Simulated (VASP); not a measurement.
# TiCo3 (Pm-3m) in VASP: notebook

The runs below take TiCo3 through vibrations by perturbation theory, with LDA.

Everything below comes from runs of VASP 6.6.1. Logs are shortened: lines on timing, memory, paths and dates and some standing lists are left out, and cuts for length are marked.

## 1. The cell of the first run

The structure is cubic, space group Pm-3m (No. 221). The conventional cell has a = 3.494 Å, b = 3.494 Å, c = 3.494 Å, α = 90.00°, β = 90.00°, γ = 90.00°. Ti (site symmetry m-3m) has 12 Co at 2.47 Å within 3.3 Å. Within 3.3 Å of Co (site symmetry 4/mmm) lie 4 Ti at 2.47 Å and 8 Co at 2.47 Å.

## 2. Vibrations by perturbation theory, LDA

The input, INCAR:

```
PREC = Accurate
ENCUT = 520
EDIFF = 1E-8
ISMEAR = -1
SIGMA = 0.15
LREAL = False
LASPH = True
NELM = 80
ALGO = Fast
ISIF = 2
LWAVE = False
LCHARG = True
GGA = CA
IBRION = 8
NSW = 1
```

The input, KPOINTS:

```
regular mesh
0
Gamma
  12 12 12
```

The input, POSCAR:

```
TiCo3
1.0
    3.4942213277      0.0000000000      0.0000000000
    0.0000000000      3.4942213277      0.0000000000
    0.0000000000      0.0000000000      3.4942213277
Ti Co
1 3
Direct
    0.0000000000      0.0000000000      0.0000000000
    0.0000000000      0.5000000000      0.5000000000
    0.5000000000      0.0000000000      0.5000000000
    0.5000000000      0.5000000000      0.0000000000
```

Potentials or basis: VASP PAW LDA potentials, release 64 (Ti_sv, Co).

On the command line:

```console
> cat potpaw_LDA.64/Ti_sv/POTCAR potpaw_LDA.64/Co/POTCAR > POTCAR
> mpirun -np 1 vasp_std > vasp.out
```

OUTCAR:

```text
PREC = Accurate
   ENCUT = 520
   EDIFF = 1E-8
   ISMEAR = -1
   LREAL = False
   LASPH = True
   NELM = 80
   ISIF = 2
   GGA = CA
   IBRION = 8
   NSW = 1

 ion  position               nearest neighbor table
   1  0.000  0.000  0.000-   2 2.47   3 2.47   4 2.47   2 2.47   3 2.47   2 2.47   4 2.47   2 2.47
                             3 2.47   4 2.47   3 2.47   4 2.47
   2  0.000  0.500  0.500-   1 2.47   3 2.47   4 2.47   1 2.47   4 2.47   1 2.47   3 2.47   1 2.47
                             3 2.47   4 2.47   4 2.47   3 2.47
   3  0.500  0.000  0.500-   1 2.47   2 2.47   4 2.47   1 2.47   4 2.47   2 2.47   4 2.47   4 2.47
                             1 2.47   2 2.47   1 2.47   2 2.47
   4  0.500  0.500  0.000-   1 2.47   2 2.47   3 2.47   2 2.47   3 2.47   1 2.47   3 2.47   3 2.47
                             1 2.47   2 2.47   2 2.47   1 2.47

  LATTYP: Found a simple cubic cell.
 ALAT       =     3.4942213277

  Lattice vectors:

 A1 = (   3.4942213277,   0.0000000000,   0.0000000000)
 A2 = (   0.0000000000,   3.4942213277,   0.0000000000)
 A3 = (   0.0000000000,   0.0000000000,   3.4942213277)

Analysis of symmetry for initial positions (statically):
=====================================================================
 Subroutine PRICEL returns:
 Original cell was already a primitive cell.

 Routine SETGRP: Setting up the symmetry group for a
 simple cubic supercell.

 Subroutine GETGRP returns: Found 48 space group operations
 (whereof 48 operations were pure point group operations)
 out of a pool of 48 trial point group operations.

The static configuration has the point symmetry O_h .

Analysis of symmetry for dynamics (positions and initial velocities):
=====================================================================
 Subroutine PRICEL returns:
 Original cell was already a primitive cell.

[... 833 lines left out ...]
------------------------ aborting loop because EDIFF is reached ----------------------------------------

[... ionic steps 5 to 6 ...]

--------------------------------------- Ionic step        7  -------------------------------------------

------------------------ aborting loop because EDIFF is reached ----------------------------------------

--------------------------------------- Ionic step        8  -------------------------------------------

 Free energy of the ion-electron system (eV)
  ---------------------------------------------------
  ---------------------------------------------------
  free energy    TOTEN  =        -0.17092707 eV

  energy without entropy =       -0.17092715

------------------------ aborting loop because EDIFF is reached ----------------------------------------

 INTERNAL STRAIN TENSOR  FOR ION    2  DIRECTION 2   (eV/Angst):
 -----------------------------------------------------------------------------
     0.00391  0.00000  0.00000
     0.00000 -0.01840  0.00000
     0.00000  0.00000  0.01057

 INTERNAL STRAIN TENSOR FOR ION    4 for displacements in x,y,z  (eV/Angst):
          X           Y           Z          XY          YZ          ZX
  --------------------------------------------------------------------------------
  x     0.00000     0.00000     0.00000     0.00000     0.00000     0.00000
  y     0.00000     0.00000     0.00000     0.00000     0.00000     0.00000
  z     0.00000     0.00000     0.00000     0.00000     0.00000     0.00000

 SECOND DERIVATIVES (NOT SYMMETRIZED)
 ------------------------------------
               1X          1Y          1Z          2X          2Y          2Z          3X          3Y          3Z          4X          4Y          4Z
  1X    -9.471035    0.000000   -0.000000   -0.210518   -0.000000    0.000000    4.840777    0.000000   -0.000000    4.840777   -0.000000    0.000000
  1Y     0.000000   -9.471035   -0.000000    0.000000    4.840777   -0.000000    0.000000   -0.210518    0.000000   -0.000000    4.840777    0.000000
  1Z    -0.000000    0.000000   -9.471035    0.000000   -0.000000    4.840777   -0.000000    0.000000    4.840777    0.000000    0.000000   -0.210518
  2X    -0.207138   -0.000000   -0.000000   -7.734312    0.000000    0.000000    3.970725   -0.000000    0.000000    3.970725   -0.000000    0.000000
  2Y     0.000000    4.806413    0.000000    0.000000  -10.036106    0.000000    0.000000    3.971713    0.000000    0.000000    1.257980    0.000000
  2Z     0.000000    0.000000    4.806413    0.000000    0.000000  -10.036106    0.000000    0.000000    1.257980    0.000000    0.000000    3.971713
  3X     4.806413    0.000000    0.000000    3.971713    0.000000    0.000000  -10.036106    0.000000    0.000000    1.257980    0.000000    0.000000
  3Y    -0.000000   -0.207138    0.000000   -0.000000    3.970725   -0.000000    0.000000   -7.734312   -0.000000    0.000000    3.970725   -0.000000
  3Z     0.000000    0.000000    4.806413    0.000000    0.000000    1.257980    0.000000    0.000000  -10.036106    0.000000    0.000000    3.971713
  4X     4.806413    0.000000    0.000000    3.971713    0.000000    0.000000    1.257980    0.000000    0.000000  -10.036106    0.000000    0.000000
  4Y     0.000000    4.806413    0.000000    0.000000    1.257980    0.000000    0.000000    3.971713    0.000000    0.000000  -10.036106    0.000000
  4Z    -0.000000   -0.000000   -0.207138    0.000000    0.000000    3.970725    0.000000    0.000000    3.970725    0.000000    0.000000   -7.734312

 Eigenvectors and eigenvalues of the dynamical matrix
 ----------------------------------------------------

   1 f  =    8.939169 THz    56.166454 2PiTHz  298.178576 cm-1    36.969415 meV
             X         Y         Z           dx          dy          dz
      0.000000  0.000000  0.000000    -0.299403    0.341506    0.491482
      0.000000  1.747111  1.747111    -0.150384   -0.239144   -0.344167
      1.747111  0.000000  1.747111     0.209661    0.171532   -0.344167
      1.747111  1.747111  0.000000     0.209661   -0.239144    0.246862
[... 71 lines left out ...]
  12 f/i=    0.011081 THz     0.069625 2PiTHz    0.369626 cm-1     0.045828 meV
             X         Y         Z           dx          dy          dz
      0.000000  0.000000  0.000000    -0.161752   -0.430455    0.022174
      0.000000  1.747111  1.747111    -0.180074   -0.479216    0.024686
      1.747111  0.000000  1.747111    -0.180075   -0.479216    0.024686
      1.747111  1.747111  0.000000    -0.180075   -0.479216    0.024686

--------------------------------------------------------------------------------------------------------

 ELASTIC MODULI CONTR FROM IONIC RELAXATION (kBar)
 Direction    XX          YY          ZZ          XY          YZ          ZX
 --------------------------------------------------------------------------------
 XX           0.0000      0.0000      0.0000      0.0000      0.0000      0.0000
 YY           0.0000      0.0000      0.0000      0.0000      0.0000      0.0000
 ZZ           0.0000      0.0000      0.0000      0.0000      0.0000      0.0000
 XY           0.0000      0.0000      0.0000      0.0000      0.0000      0.0000
 YZ           0.0000      0.0000      0.0000      0.0000      0.0000      0.0000
 ZX           0.0000      0.0000      0.0000      0.0000      0.0000      0.0000
 --------------------------------------------------------------------------------
```

stdout:

```text
[... 33 lines left out ...]
 num prob  num prob  num prob  num prob  num prob  num prob  num prob  num prob  num prob  num prob  num prob  num prob  num prob  num prob  num prob  num prob  num prob  num prob  num prob  num prob  num prob  num prob  num prob  num prob  num prob  num prob  num prob  num prob  num prob  num prob  num prob  num prob  num prob  num prob  num prob  num prob  num prob  num prob  num prob  num prob  num prob  num prob  num prob  num prob  num prob  num prob  num prob  num prob  num prob  num prob  num prob  num prob  num prob  num prob  num prob  num prob  num prob  num prob
```

Wall time 19 min (1 thread of AMD EPYC 9R45 (Zen 5), shared host); peak memory 0.72 GiB.

Results:

| Item | Value |
| --- | --- |
| Highest phonon frequency at Γ | 298 cm⁻¹ |

Phonon frequencies in cm⁻¹ (negative: imaginary):
| q point | frequencies |
| --- | --- |
| (0.000, 0.000, 0.000) | 0 0 0 203 203 203 228 228 228 298 298 298 |

Caveat: the run has no spin polarisation. Spin polarisation is off, so any magnetic state and its effect on volume and gap are missing.

[end of part 1 of 2]
